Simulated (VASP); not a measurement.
# TiH3 (P-6m2) in VASP: a series of runs

Runs on TiH3. Level: PBE. Tasks: single point, relaxation of cell and atoms.

Everything below comes from runs of VASP 6.6.1. Logs are shortened: lines on timing, memory, paths and dates and some standing lists are left out, and cuts for length are marked.

**1. The cell of the first run**

It takes space group P-6m2 (No. 187, hexagonal). Conventional cell: a = 2.929 Å, b = 2.929 Å, c = 3.940 Å, α = 90.00°, β = 90.00°, γ = 120.00°. Ti (site symmetry -6m2) has 8 H at 1.95 to 1.97 Å within 2.6 Å. Within 2.6 Å of H (site symmetry -6m2) lie 6 H at 1.97 Å and 2 Ti at 1.97 Å. H (site symmetry 3m) has 5 H at 1.92 to 2.02 Å and 3 Ti at 1.95 Å within 2.6 Å.

The cell was generated, and may not be a known phase.

**2. Single point, PBE**

File INCAR:

```
PREC = Accurate
ENCUT = 500
EDIFF = 1E-6
ISMEAR = 0
SIGMA = 0.1
LREAL = False
LASPH = True
NELM = 120
ALGO = Normal
ISIF = 2
LWAVE = False
LCHARG = True
GGA = PE
LELF = True
LVHAR = True
NBANDS = 16
GGA_COMPAT = False
```

File KPOINTS:

```
regular mesh
0
Gamma
  9 9 2
```

File POSCAR:

```
TiH3
1.0
    2.9289739872      0.0000000000      0.0000000000
   -1.4644869936      2.5365658799      0.0000000000
    0.0000000000      0.0000000000      3.9400962590
Ti H
1 3
Direct
    0.6666666667      0.3333333333      0.5000000000
    0.6666666667      0.3333333333      0.0000000000
    0.3333333333      0.6666666667      0.7441650500
    0.3333333333      0.6666666667      0.2558349500
```

Potentials or basis: VASP PAW PBE potentials, release 64 (Ti_sv, H).

On the command line:

```sh
$ cat potpaw_PBE.64/Ti_sv/POTCAR potpaw_PBE.64/H/POTCAR > POTCAR
$ mpirun -np 1 vasp_std > vasp.out
```

OUTCAR:

```text
PREC = Accurate
   ENCUT = 500
   EDIFF = 1E-6
   ISMEAR = 0
   LREAL = False
   LASPH = True
   NELM = 120
   ISIF = 2
   GGA = PE

 ion  position               nearest neighbor table
   1  0.667  0.333  0.500-
   2  0.667  0.333  0.000-
   3  0.333  0.667  0.744-
   4  0.333  0.667  0.256-

  LATTYP: Found a hexagonal cell.
 ALAT       =     2.9289739872
 C/A-ratio  =     1.3452138108

  Lattice vectors:

 A1 = (   2.9289739872,   0.0000000000,   0.0000000000)
 A2 = (  -1.4644869936,   2.5365658799,   0.0000000000)
 A3 = (   0.0000000000,   0.0000000000,   3.9400962590)

Analysis of symmetry for initial positions (statically):
=====================================================================
 Subroutine PRICEL returns:
 Original cell was already a primitive cell.

 Routine SETGRP: Setting up the symmetry group for a
 hexagonal supercell.

 Subroutine GETGRP returns: Found 12 space group operations
 (whereof 12 operations were pure point group operations)
 out of a pool of 24 trial point group operations.

The static configuration has the point symmetry D_3h.

Analysis of symmetry for dynamics (positions and initial velocities):
=====================================================================
 Subroutine PRICEL returns:
 Original cell was already a primitive cell.

 Routine SETGRP: Setting up the symmetry group for a
 hexagonal supercell.

 Subroutine GETGRP returns: Found 12 space group operations
 (whereof 12 operations were pure point group operations)
 out of a pool of 24 trial point group operations.

The dynamic configuration has the point symmetry D_3h.

 Subroutine INISYM returns: Found 12 space group operations
 (whereof 12 operations are pure point group operations),
 and found     1 'primitive' translations

----------------------------------------------------------------------------------------

                                     Primitive cell

  volume of cell :      29.2731

  direct lattice vectors                    reciprocal lattice vectors
     2.928973987  0.000000000  0.000000000     0.341416484  0.197116899  0.000000000
    -1.464486994  2.536565880  0.000000000     0.000000000  0.394233798  0.000000000
     0.000000000  0.000000000  3.940096259     0.000000000  0.000000000  0.253800906

  length of vectors
     2.928973987  2.928973987  3.940096259     0.394233798  0.394233798  0.253800906

  position of ions in fractional coordinates (direct lattice)
     0.666666667  0.333333333  0.500000000
     0.666666667  0.333333333  0.000000000
     0.333333333  0.666666667  0.744165050
     0.333333333  0.666666667  0.255834950

  ion indices of the primitive-cell ions
   primitive index   ion index
                 1           1
                 2           2
                 3           3
                 4           4

----------------------------------------------------------------------------------------

 KPOINTS: regular mesh

Automatic generation of k-mesh.
 Grid dimensions read from file:
 generate k-points for:    9    9    2

 Generating k-lattice:

  Cartesian coordinates                     Fractional coordinates (reciprocal lattice)
     0.037935165  0.021901878  0.000000000     0.111111111 -0.000000000  0.000000000
     0.000000000  0.043803755  0.000000000     0.000000000  0.111111111  0.000000000
     0.000000000  0.000000000  0.126900453     0.000000000  0.000000000  0.500000000

  Length of vectors
     0.043803755  0.043803755  0.126900453

  Shift w.r.t. Gamma in fractional coordinates (k-lattice)
     0.000000000  0.000000000  0.000000000

 Subroutine IBZKPT returns following result:
 ===========================================

 Found     24 irreducible k-points:

 Following reciprocal coordinates:
            Coordinates               Weight
  0.000000  0.000000  0.000000      1.000000
  0.111111  0.000000  0.000000      6.000000
  0.222222  0.000000  0.000000      6.000000
  0.333333  0.000000  0.000000      6.000000
  0.444444  0.000000  0.000000      6.000000
  0.111111  0.111111  0.000000      6.000000
[... 16 lines left out ...]
  0.333333  0.222222  0.500000     12.000000
  0.333333  0.333333  0.500000      2.000000
   k-points           NKPTS =     24   k-points in BZ     NKDIM =     24   number of bands    NBANDS=     16
   number of dos      NEDOS =    301   number of ions     NIONS =      4
   total plane-waves  NPLWV =  17280
   dimension x,y,z NGX =    24 NGY =   24 NGZ =   30
   dimension x,y,z NGXF=    48 NGYF=   48 NGZF=   60
   ions per type =               1   3
   NGX,Y,Z   is equivalent  to a cutoff of  13.62, 13.62, 12.66 a.u.
   NGXF,Y,Z  is equivalent  to a cutoff of  27.24, 27.24, 25.32 a.u.
 SYSTEM =  unknown system
   PREC   = accura    normal or accurate (medium, high low for compatibility)
   ISTART =      0    job   : 0-new  1-cont  2-samecut
   ICHARG =      2    charge: 1-file 2-atom 10-const
   ISPIN  =      1    spin polarized calculation?
   LNONCOLLINEAR =      F non collinear calculations
   LSORBIT =      F    spin-orbit coupling
   LASPH  =      T    aspherical Exc in radial PAW
   ENCUT  =  500.0 eV  36.75 Ry    6.06 a.u.   5.34  5.34  7.18*2*pi/ulx,y,z
   NELM   =    120;   NELMIN=  2; NELMDL= -5     # of ELM steps
   EDIFF  = 0.1E-05   stopping-criterion for ELM
   LREAL  =      F    real-space projection
   EDIFFG = 0.1E-04   stopping-criterion for IOM
   NSW    =      0    number of steps for IOM
   IBRION =     -1    ionic relax: 0-MD 1-quasi-New 2-CG
   NFREE  =      0    steps in history (QN), initial steepest desc. (CG)
   ISIF   =      2    stress and relaxation
   ISYM   =      2    0-nonsym 1-usesym 2-fastsym
   POTIM  = 0.5000    time-step for ionic-motion
   TEBEG  =    0.0;   TEEND  =   0.0 temperature during run
   PSTRESS=    0.0 pullay stress
   NELECT =      15.0000    total number of electrons
   NUPDOWN=      -1.0000    fix difference up-down
   EMIN   =  10.00;   EMAX   =-10.00  energy-range for DOS
   EFERMI =   0.00;   METHOD = LEGACY
   ISMEAR =     0;   SIGMA  =   0.10  broadening in eV -4-tet -1-fermi 0-gaus
   EFERMI_NEDOS =   21; number of points for ismear=-14 and -15
   IALGO  =     38    algorithm
   IMIX   =      4    mixing-type and parameters
     AMIX     =   0.40;   BMIX     =  1.00
     AMIX_MAG =   1.60;   BMIX_MAG =  1.00
  volume/ion in A,a.u.               =       7.32        49.39
  Fermi-wavevector in a.u.,A,eV,Ry     =   1.310034  2.475604 23.350154  1.716188
  Thomas-Fermi vector in A             =   2.440592
   LORBIT       =      0    0 simple, 1 ext, 2 COOP (PROOUT), +10 PAW based schemes
   GGA     = PE    functional components
   LHFCALC =     F    Hartree Fock is set to
   AEXX    =    0.0000 exact exchange contribution
   IVDW    =     0    specifies the selected vdW correction
   LEPSILON=     F    determine dielectric tensor
   LRPA    =     F    only Hartree local field effects (RPA)
 non-spin polarized calculation
 Gauss-broadening in eV      SIGMA  =   0.10
  energy-cutoff  :      500.00
  volume of cell :       29.27
 maximum number of plane-waves:       757
 NGX is ok and might be reduce to    24
   NGX = 11   NGY = 11   NGZ = 15

 number of electron      14.9999996 magnetization

 Free energy of the ion-electron system (eV)
  ---------------------------------------------------
  ext. energy  EPLUGINS =         0.00000000
  ---------------------------------------------------
  free energy    TOTEN  =       -17.46726188 eV

  energy without entropy =      -17.45351268  energy(sigma->0) =      -17.46038728

 E-fermi :   4.3914     XC(G=0): -10.5927

 val. band max:        4.3509648632   @ k =   0.3333   0.1111   0.5000
 cond. band min:       4.3971263145   @ k =   0.2222   0.1111   0.5000
 fundamental gap:      0.0461614512
 Fermi energy:         4.3914283292

 k-point     1 :       0.0000    0.0000    0.0000
  band No.  band energies     occupation
      1     -52.4756      2.00000
      2     -28.8000      2.00000
      3     -28.4077      2.00000
      4     -28.4077      2.00000
      5      -4.6869      2.00000
      6       1.3519      2.00000
[... 8 lines left out ...]
     15      20.9748      0.00000
     16      21.6419      0.00000

 k-point     2 :       0.1111    0.0000    0.0000
  band No.  band energies     occupation
      1     -52.4666      2.00000
      2     -28.7904      2.00000
      3     -28.4682      2.00000
      4     -28.4210      2.00000
      5      -4.4115      2.00000
      6       1.4992      2.00000
[... 8 lines left out ...]
     15      19.8301      0.00000
     16      20.2057      0.00000

 k-point     3 :       0.2222    0.0000    0.0000
  band No.  band energies     occupation
      1     -52.4440      2.00000
      2     -28.7662      2.00000
      3     -28.6193      2.00000
      4     -28.4543      2.00000
      5      -3.6437      2.00000
      6       1.7594      2.00000
[... 8 lines left out ...]
     15      17.9851      0.00000
     16      18.3128      0.00000

 k-point     4 :       0.3333    0.0000    0.0000
  band No.  band energies     occupation
      1     -52.4180      2.00000
      2     -28.7875      2.00000
      3     -28.7385      2.00000
      4     -28.4919      2.00000
      5      -2.5682      2.00000
      6       1.7049      2.00000
[... 8 lines left out ...]
     15      16.6354      0.00000
     16      16.7404      0.00000
[... 324 lines left out ...]
 k-point    22 :       0.2222    0.2222    0.5000
  band No.  band energies     occupation
      1     -52.4056      2.00000
      2     -28.7933      2.00000
      3     -28.7493      2.00000
      4     -28.5749      2.00000
      5      -0.5421      2.00000
      6      -0.2062      2.00000
[... 8 lines left out ...]
     15      15.2795      0.00000
     16      19.9285      0.00000

 k-point    23 :       0.3333    0.2222    0.5000
  band No.  band energies     occupation
      1     -52.3926      2.00000
      2     -28.8309      2.00000
      3     -28.7345      2.00000
      4     -28.6398      2.00000
      5       0.1104      2.00000
      6       0.1459      2.00000
[... 8 lines left out ...]
     15      13.8485      0.00000
     16      20.8535      0.00000

 k-point    24 :       0.3333    0.3333    0.5000
  band No.  band energies     occupation
      1     -52.3881      2.00000
      2     -28.7729      2.00000
      3     -28.7343      2.00000
      4     -28.7294      2.00000
      5       0.2297      2.00000
      6       0.4529      2.00000
[... 8 lines left out ...]
     15      13.1453      0.00000
     16      21.7703      0.00000

------------------------ aborting loop because EDIFF is reached ----------------------------------------

  FORCE on cell =-STRESS in cart. coord.  units (eV):
  Direction    XX          YY          ZZ          XY          YZ          ZX
  --------------------------------------------------------------------------------------
  -------------------------------------------------------------------------------------
  Total       -0.0311864     -0.0311864     -0.0324620      0.0000000      0.0000000      0.0000000
  in kB       -1.7068967     -1.7068967     -1.7767150      0.0000000      0.0000000      0.0000000
  external PRESSURE =      -1.7301695 kB  Pullay stress =       0.0000000 kB

 VOLUME and BASIS-vectors are now :
 -----------------------------------------------------------------------------
  energy-cutoff  :      500.00
  volume of cell :       29.27
      direct lattice vectors                 reciprocal lattice vectors
     2.928973987  0.000000000  0.000000000     0.341416484  0.197116899  0.000000000
    -1.464486994  2.536565880  0.000000000     0.000000000  0.394233798  0.000000000
     0.000000000  0.000000000  3.940096259     0.000000000  0.000000000  0.253800906

 POSITION                                       TOTAL-FORCE (eV/Angst)
 -----------------------------------------------------------------------------------
      1.46449      0.84552      1.97005         0.000000      0.000000      0.000000
      1.46449      0.84552      0.00000        -0.000000     -0.000000      0.000000
     -0.00000      1.69104      2.93208        -0.000000      0.000000      0.006661
     -0.00000      1.69104      1.00801        -0.000000      0.000000     -0.006661
 -----------------------------------------------------------------------------------
    total drift:                               -0.000000      0.000000      0.000000

  FREE ENERGIE OF THE ION-ELECTRON SYSTEM (eV)
  ---------------------------------------------------
  free  energy   TOTEN  =       -17.4672618806 eV

  energy  without entropy=      -17.4535126838  energy(sigma->0) =      -17.46038728
```

It took 14 s on 1 thread of Intel Xeon 8481C, shared host; peak memory 0.14 GiB.

Results:

| Item | Value |
| --- | --- |
| Free energy | -17.4673 eV |
| Pressure | -0.2 GPa |
| Largest force | 0.007 eV/Å |
| Band gap on the k mesh | zero (an odd number of electrons rules out a gap without spin polarisation) |

Forces on the atoms (eV/Å):
```
Ti   0.000  0.000  0.000
H    0.000  0.000  0.000
H    0.000  0.000  0.007
H    0.000  0.000 -0.007
```

Levels at points of the mesh, in eV from the Fermi level:
```
           k point  band 6  band 7  band 8  band 9  band 10  band 11
(0.00, 0.00, 0.00)   -3.04   -1.16    0.86    0.86     2.45     2.45
(0.00, 0.00, 0.50)   -6.76    0.82    0.90    0.90     2.31     2.31
```

Caveat: the k points lie up to 0.80 Å⁻¹ apart, too coarse for converged energies and pressures of a metal; an odd number of electrons without spin polarisation forces a metal; a magnetic or distorted state may lie lower.

**3. Relaxation of cell and atoms, PBE**

This run uses another cell than the first one, of 9.77 Å³/atom.

File INCAR:

```
SYSTEM = TiH3
ALGO = Normal
EDIFF = 1E-7
EDIFFG = -0.04
ENCUT = 500
GGA = PE
GGA_COMPAT = .FALSE.
IBRION = 2
ISIF = 3
ISMEAR = 0
LASPH = .TRUE.
LCHARG = .FALSE.
LREAL = .FALSE.
LWAVE = .FALSE.
NELM = 120
NELMIN = 4
NSW = 90
PREC = Accurate
SIGMA = 0.1
```

File KPOINTS:

```
k-points
0
G
  9 9 2
  0 0 0
```

File POSCAR:

```
TiH3
1.0
    2.4264325800      0.0000000000      0.0000000000
   -1.2132162900      2.1013522600      0.0000000000
    0.0000000000      0.0000000000      7.6615320000
Ti H
1 3
Direct
    0.6666666700      0.3333333300      0.5000000000
    0.6666666700      0.3333333300      0.0000000000
    0.3333333300      0.6666666700      0.7605355400
    0.3333333300      0.6666666700      0.2394644600
```

Potentials or basis: VASP PAW PBE potentials, release 64 (Ti_sv, H).

On the command line:

```sh
$ cat potpaw_PBE.64/Ti_sv/POTCAR potpaw_PBE.64/H/POTCAR > POTCAR
$ mpirun -np 1 vasp_std > vasp.out
```

Wall time 2.2 min (1 thread of Intel Xeon 8481C, shared host); peak memory 0.17 GiB.

The run converged. Its results:

```yaml
Free_energy: -17.4289 eV
Relaxed_volume: 7.29 Å³/atom
Relaxed_cell: a = 2.916 Å, b = 2.916 Å, c = 3.960 Å, α = 90.00°, β = 90.00°, γ = 120.00°
Space_group_after_relaxing_to_0.1_Å: P-6m2 (No. 187)
Pressure_after_relaxing: -0.3 GPa
Largest_force_after_relaxing: 0.014 eV/Å
Band_gap_on_the_k_mesh: zero (an odd number of electrons rules out a gap without spin polarisation)
```

Forces in eV/Å, atoms in the order of the input:
```
Ti   0.000  0.000  0.000
H    0.000  0.000  0.000
H    0.000  0.000  0.014
H    0.000  0.000 -0.014
```

Stress tensor (GPa, compression positive):
```
-0.06  0.00  0.00
 0.00 -0.06  0.00
 0.00  0.00 -0.86
```

Final structure:
```yaml
crystal:
  lattice:
    - [2.91647, 0.00000, 0.00000]
    - [-1.45824, 2.52574, 0.00000]
    - [0.00000, 0.00000, 3.95988]
  atoms:
    - { symbol: Ti, position: [0.66667, 0.33333, 0.50000] }
    - { symbol: H, position: [0.66667, 0.33333, 0.00000] }
    - { symbol: H, position: [0.33333, 0.66667, 0.74464] }
    - { symbol: H, position: [0.33333, 0.66667, 0.25536] }
```

Levels at points of the mesh, in eV from the Fermi level:
| k point | band 6 | band 7 | band 8 | band 9 | band 10 | band 11 |
| --- | --- | --- | --- | --- | --- | --- |
| (0.00, 0.00, 0.00) | -3.03 | -1.26 | 0.87 | 0.87 | 2.48 | 2.48 |
| (0.00, 0.00, 0.50) | -6.77 | 0.77 | 0.90 | 0.90 | 2.34 | 2.34 |

Caveat: the k points lie up to 0.79 Å⁻¹ apart in the final cell, too coarse for converged energies and pressures of a metal; the volume moved by over 15 % at a fixed basis, so the end points are rough; an odd number of electrons without spin polarisation forces a metal; a magnetic or distorted state may lie lower.

The gap in the log of VASP goes by the Fermi energy; the results here count the filled bands.